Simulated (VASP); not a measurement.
# Al4CoNi3 in VASP: notebook

The runs below take Al4CoNi3 through single point, with PBE.

All numbers are computed with VASP 6.6.1; they aren't measurements. Logs are shortened: lines on timing, memory, paths and dates and some standing lists are left out, and cuts for length are marked.

## 1. The cell of the first run

The typed cell holds 8 atoms: a = 4.067 Å, b = 4.067 Å, c = 5.813 Å, α = 90.00°, β = 90.00°, γ = 90.04°.

## 2. Single point, PBE, collinear spin, ferromagnetic start

Input file INCAR:

```
SYSTEM = Al4CoNi3
PREC = Accurate
ENCUT = 520
EDIFF = 1E-7
ISMEAR = 0
SIGMA = 0.2
LREAL = .FALSE.
LASPH = .TRUE.
NELM = 150
ALGO = Normal
ISIF = 2
LWAVE = .FALSE.
LCHARG = .TRUE.
ISPIN = 2
MAGMOM = 0 0 0 0 0 0.15 0 0.66
LORBIT = 11
LMAXMIX = 4
GGA = PE
LVHAR = .TRUE.
NBANDS = 40
KPAR = 4
```

Input file KPOINTS:

```
regular mesh
0
G
  6 6 4
  0 0 0
```

Input file POSCAR:

```
Al4CoNi3
1.0
    4.0670743913     -0.0013980600      0.0001919660
   -0.0014162330      4.0671456644      0.0001980909
   -0.0004210358     -0.0002735941      5.8127215523
Al Ni Co
4 3 1
Direct
    0.0000002866      0.4999930670      0.7485679834
    0.0000155553      0.4999960572      0.2514395405
    0.5000040931      0.0000099938      0.7485710328
    0.4999874976      0.0000077284      0.2514444153
   -0.0000349714     -0.0000184078     -0.0000150415
   -0.0000025206     -0.0000038122      0.5000056841
    0.5000444364      0.5000272816     -0.0000076854
    0.4999856229      0.4999880921      0.4999940707
```

Potentials or basis: VASP PAW PBE potentials, release 64 (Al, Ni, Co).

Started as:

```sh
$ cat potpaw_PBE.64/Al/POTCAR potpaw_PBE.64/Ni/POTCAR potpaw_PBE.64/Co/POTCAR > POTCAR
$ mpirun -np 4 vasp_std > vasp.out
```

OUTCAR:

```text
SYSTEM = Al4CoNi3
   PREC = Accurate
   ENCUT = 520
   EDIFF = 1E-7
   ISMEAR = 0
   LREAL = .FALSE.
   LASPH = .TRUE.
   NELM = 150
   ISIF = 2
   ISPIN = 2
   LORBIT = 11
   GGA = PE

 ion  position               nearest neighbor table
   1  0.000  0.500  0.749-   8 2.49   6 2.49   6 2.49   8 2.49   7 2.50   5 2.50   5 2.50   7 2.50
                             3 2.87   3 2.87   3 2.88   3 2.88   2 2.89   2 2.92
   2  0.000  0.500  0.251-   8 2.49   6 2.49   6 2.49   8 2.49   7 2.50   5 2.50   5 2.50   7 2.50
                             4 2.87   4 2.87   4 2.88   4 2.88   1 2.89   1 2.92
   3  0.500  0.000  0.749-   6 2.49   8 2.49   6 2.49   8 2.49   5 2.50   7 2.50   7 2.50   5 2.50
                             1 2.87   1 2.87   1 2.88   1 2.88   4 2.89   4 2.92
   4  0.500  0.000  0.251-   8 2.49   6 2.49   6 2.49   8 2.49   7 2.50   5 2.50   5 2.50   7 2.50
                             2 2.87   2 2.87   2 2.88   2 2.88   3 2.89   3 2.92
   5  1.000  1.000  1.000-   3 2.50   1 2.50   1 2.50   4 2.50   2 2.50   3 2.50   4 2.50   2 2.50
                             7 2.87   7 2.88   7 2.88   7 2.88   6 2.91   6 2.91
   6  1.000  1.000  0.500-   4 2.49   4 2.49   3 2.49   3 2.49   1 2.49   1 2.49   2 2.49   2 2.49
                             8 2.87   8 2.87   8 2.88   8 2.88   5 2.91   5 2.91
   7  0.500  0.500  1.000-   1 2.50   2 2.50   3 2.50   4 2.50   3 2.50   1 2.50   4 2.50   2 2.50
                             5 2.87   5 2.88   5 2.88   5 2.88   8 2.91   8 2.91
   8  0.500  0.500  0.500-   2 2.49   4 2.49   3 2.49   1 2.49   4 2.49   1 2.49   2 2.49   3 2.49
                             6 2.87   6 2.87   6 2.88   6 2.88   7 2.91   7 2.91

  LATTYP: Found a simple monoclinic cell.
 ALAT       =     4.0671459158
 B/A-ratio  =     1.4291893368
 C/A-ratio  =     2.2354411537
 COS(beta)  =    -0.8943684549

  Lattice vectors:

 A1 = (  -0.0014162330,   4.0671456644,   0.0001980909)
 A2 = (   0.0004210358,   0.0002735941,  -5.8127215523)
 A3 = (  -4.0642419253,  -8.1328932688,  -0.0005881478)

Analysis of symmetry for initial positions (statically):
=====================================================================
 Subroutine PRICEL returns:
 Original cell was already a primitive cell.

 Routine SETGRP: Setting up the symmetry group for a
 simple monoclinic supercell.

 Subroutine GETGRP returns: Found  1 space group operations
 (whereof  1 operations were pure point group operations)
 out of a pool of  4 trial point group operations.

The static configuration has the point symmetry C_1 .

Analysis of symmetry for dynamics (positions and initial velocities):
=====================================================================
 Subroutine PRICEL returns:
 Original cell was already a primitive cell.

 Routine SETGRP: Setting up the symmetry group for a
 simple monoclinic supercell.

[... 179 lines left out ...]

 val. band max:       10.0064347962   @ k =  -0.1667   0.1667   0.2500
 cond. band min:      10.0086606868   @ k =   0.3333   0.3333   0.0000
 fundamental gap:      0.0022258906
 Fermi energy:        10.0079848880

 spin component 1

 k-point     1 :       0.0000    0.0000    0.0000
  band No.  band energies     occupation
      1      -1.0448      1.00000
      2       3.0683      1.00000
      3       3.2721      1.00000
      4       4.7600      1.00000
      5       5.9413      1.00000
      6       5.9464      1.00000
[... 949 lines left out ...]
     36      16.3819      0.00000
     37      16.6104      0.00000

 [... further k-points ...]

 spin component 2

 k-point     1 :       0.0000    0.0000    0.0000
  band No.  band energies     occupation
      1      -1.0416      1.00000
      2       3.0673      1.00000
      3       3.2994      1.00000
      4       4.7978      1.00000
      5       5.9975      1.00000
      6       5.9981      1.00000
[... 949 lines left out ...]
     36      16.4167      0.00000
     37      16.6472      0.00000

 [... further k-points ...]

 [bands above 37 left out]

------------------------ aborting loop because EDIFF is reached ----------------------------------------

  FORCE on cell =-STRESS in cart. coord.  units (eV):
  Direction    XX          YY          ZZ          XY          YZ          ZX
  --------------------------------------------------------------------------------------
  -------------------------------------------------------------------------------------
  Total       -0.0090059     -0.0115108      0.0232827      0.0143872     -0.0001251      0.0018745
  in kB       -0.1500676     -0.1918078      0.3879650      0.2397374     -0.0020854      0.0312348
  external PRESSURE =       0.0153632 kB  Pullay stress =       0.0000000 kB

 VOLUME and BASIS-vectors are now :
 -----------------------------------------------------------------------------
  energy-cutoff  :      520.00
  volume of cell :       96.15
      direct lattice vectors                 reciprocal lattice vectors
     4.067074391 -0.001398060  0.000191966     0.245877016  0.000085617  0.000017814
    -0.001416233  4.067145664  0.000198091     0.000084518  0.245872708  0.000011579
    -0.000421036 -0.000273594  5.812721552    -0.000008123 -0.000008382  0.172036452

 POSITION                                       TOTAL-FORCE (eV/Angst)
 -----------------------------------------------------------------------------------
     -0.00102      2.03334      4.35132         0.000404      0.000068     -0.018147
     -0.00075      2.03349      1.46165        -0.000330     -0.000064      0.017506
      2.03324     -0.00086      4.35133        -0.000583     -0.000232     -0.018244
      2.03338     -0.00074      1.46167         0.000146     -0.000121      0.017296
      4.06509      4.06540      5.81302         0.000863      0.000384      0.000774
      4.06544      4.06560      2.90678         0.000001     -0.000018     -0.000101
      2.03259      2.03271      5.81287        -0.001034     -0.000537      0.000552
      2.03256      2.03269      2.90652         0.000534      0.000519      0.000365
 -----------------------------------------------------------------------------------
    total drift:                               -0.000001     -0.000001      0.000002

  FREE ENERGIE OF THE ION-ELECTRON SYSTEM (eV)
  ---------------------------------------------------
  free  energy   TOTEN  =       -43.5199508788 eV

  energy  without entropy=      -43.4292917716  energy(sigma->0) =      -43.47462133

 total charge

# of ion       s       p       d       tot
------------------------------------------
    1        0.386   0.412   0.000   0.798
    2        0.386   0.412   0.000   0.797
    3        0.386   0.412   0.000   0.798
    4        0.386   0.412   0.000   0.797
    5        0.478   0.500   8.472   9.449
    6        0.471   0.527   8.453   9.451
    7        0.468   0.514   8.457   9.439
    8        0.433   0.470   7.498   8.401
--------------------------------------------------
tot          3.393   3.658  32.880  39.931

 magnetization (x)

# of ion       s       p       d       tot
------------------------------------------
    1       -0.000   0.001   0.000   0.000
    2       -0.000   0.001   0.000   0.000
    3       -0.000   0.001   0.000   0.000
    4       -0.000   0.001   0.000   0.000
    5        0.003   0.007   0.018   0.027
    6        0.003  -0.006   0.121   0.118
    7        0.003  -0.003   0.077   0.077
    8        0.009   0.004   0.517   0.531
--------------------------------------------------
tot          0.016   0.005   0.733   0.754
```

stdout:

```text
POSCAR found type information on POSCAR AlNiCo
 POSCAR found :  3 types and       8 ions
 scaLAPACK will be used
 LDA part: xc-table for (Slater+PW92), standard interpolation
 POSCAR, INCAR and KPOINTS ok, starting setup
 FFT: planning ... GRIDC
 FFT: planning ... GRID_SOFT
 FFT: planning ... GRID
 WAVECAR not read
 entering main loop
```

Wall time 2.6 min (4 MPI ranks of Intel Xeon Platinum 8488C (Sapphire Rapids), shared host); peak memory 0.53 GiB.

What came out:

- Free energy: -43.5200 eV
- Pressure: 0.0 GPa
- Largest force: 0.018 eV/Å
- Net moment: 0.73 μB per cell
- Site moments: Al +0.00; Ni +0.03, +0.12, +0.08; Co +0.53 μB
- Valence electrons inside the program's atomic spheres: Al 0.80; Ni 9.45, 9.44 (each value once); Co 8.40

Forces in eV/Å, atoms in the order of the input:
```
Al   0.000  0.000 -0.018
Al   0.000  0.000  0.018
Al  -0.001  0.000 -0.018
Al   0.000  0.000  0.017
Ni   0.001  0.000  0.001
Ni   0.000  0.000  0.000
Ni  -0.001 -0.001  0.001
Co   0.001  0.001  0.000
```

## 3. Single point, PBE, collinear spin

Input file INCAR:

```
PREC = Accurate
ENCUT = 520
EDIFF = 1E-7
ISMEAR = 0
SIGMA = 0.1
LREAL = F
LASPH = T
NELM = 150
ALGO = Fast
ISIF = 2
LWAVE = F
LCHARG = F
ISPIN = 2
MAGMOM = 0 0 0 0 0.13 0.31 0.24 1.01
LORBIT = 11
LMAXMIX = 4
GGA = PE
NBANDS = 40
KPAR = 4
```

Input file KPOINTS:

```
Automatic mesh
0
Gamma
  10 10 8
```

Input file POSCAR:

```
Al4CoNi3
1.0
    4.0831348000      0.0000000000      0.0000000000
    0.0000000000      4.0831348000      0.0000000000
    0.0000000000      0.0000000000      5.7670757000
Al Ni Co
4 3 1
Direct
    0.0000000000      0.5000000000      0.7486610000
    0.0000000000      0.5000000000      0.2513390000
    0.5000000000      0.0000000000      0.7486610000
    0.5000000000      0.0000000000      0.2513390000
    0.0000000000      0.0000000000      0.0000000000
    0.0000000000      0.0000000000      0.5000000000
    0.5000000000      0.5000000000      0.0000000000
    0.5000000000      0.5000000000      0.5000000000
```

Potentials or basis: VASP PAW PBE potentials, release 64 (Al, Ni, Co).

Started as:

```sh
$ cat potpaw_PBE.64/Al/POTCAR potpaw_PBE.64/Ni/POTCAR potpaw_PBE.64/Co/POTCAR > POTCAR
$ mpirun -np 4 vasp_std > vasp.out
```

Run time: 3.5 min. Hardware: 4 MPI ranks of Intel Xeon Platinum 8488C (Sapphire Rapids), shared host; peak memory 0.66 GiB.

Results (log left out):

```
Free energy                                           : -43.4895 eV
Pressure                                              : 0.0 GPa
Largest force                                         : 0.008 eV/Å
Net moment                                            : 0.78 μB per cell
Site moments                                          : Al +0.00; Ni +0.02, +0.12, +0.08; Co +0.56 μB
Valence electrons inside the program's atomic spheres : Al 0.80; Ni 9.45, 9.44 (each value once); Co 8.40
```

Forces in eV/Å, atoms in the order of the input:
```
Al   0.000  0.000 -0.008
Al   0.000  0.000  0.008
Al   0.000  0.000 -0.008
Al   0.000  0.000  0.008
Ni   0.000  0.000  0.000
Ni   0.000  0.000  0.000
Ni   0.000  0.000  0.000
Co   0.000  0.000  0.000
```

Levels at points of the mesh, in eV from the Fermi level:
Spin up:
```
           k point  band 24  band 25  band 26  band 27  band 28  band 29
(0.00, 0.00, 0.00)    -0.90    -0.58     1.57     2.07     2.08     2.08
(0.50, 0.00, 0.00)    -0.97    -0.65    -0.40     1.03     1.12     2.58
(0.50, 0.50, 0.00)    -1.30    -1.06    -0.95    -0.65    -0.56     1.55
(0.00, 0.00, 0.50)    -0.30    -0.18    -0.18     0.84     0.94     1.63
(0.50, 0.00, 0.50)    -1.75     2.21     2.22     2.30     2.30     2.30
(0.50, 0.50, 0.50)    -1.50    -0.77    -0.72    -0.66    -0.47     4.73
```
Spin down:
```tsv
k point	band 21	band 22	band 23	band 24	band 25	band 26	band 27	band 28	band 29	band 30
(0.00, 0.00, 0.00)	-1.07	-0.98	-0.84	-0.24	-0.10	1.78	2.08	2.08	2.09	2.66
(0.50, 0.00, 0.00)	-1.38	-1.30	-1.22	-0.72	-0.55	0.11	1.08	1.40	2.61	2.95
(0.50, 0.50, 0.00)	-1.86	-1.33	-1.10	-1.10	-0.93	-0.74	-0.13	-0.11	1.80	1.81
(0.00, 0.00, 0.50)	-0.98	-0.29	-0.29	-0.24	-0.05	-0.05	0.88	1.19	1.67	2.09
(0.50, 0.00, 0.50)	-1.63	-1.60	-1.53	-1.24	2.26	2.29	2.34	2.36	2.37	2.50
(0.50, 0.50, 0.50)	-1.78	-1.34	-1.23	-1.23	-0.68	-0.66	-0.13	0.20	4.74	4.74
```
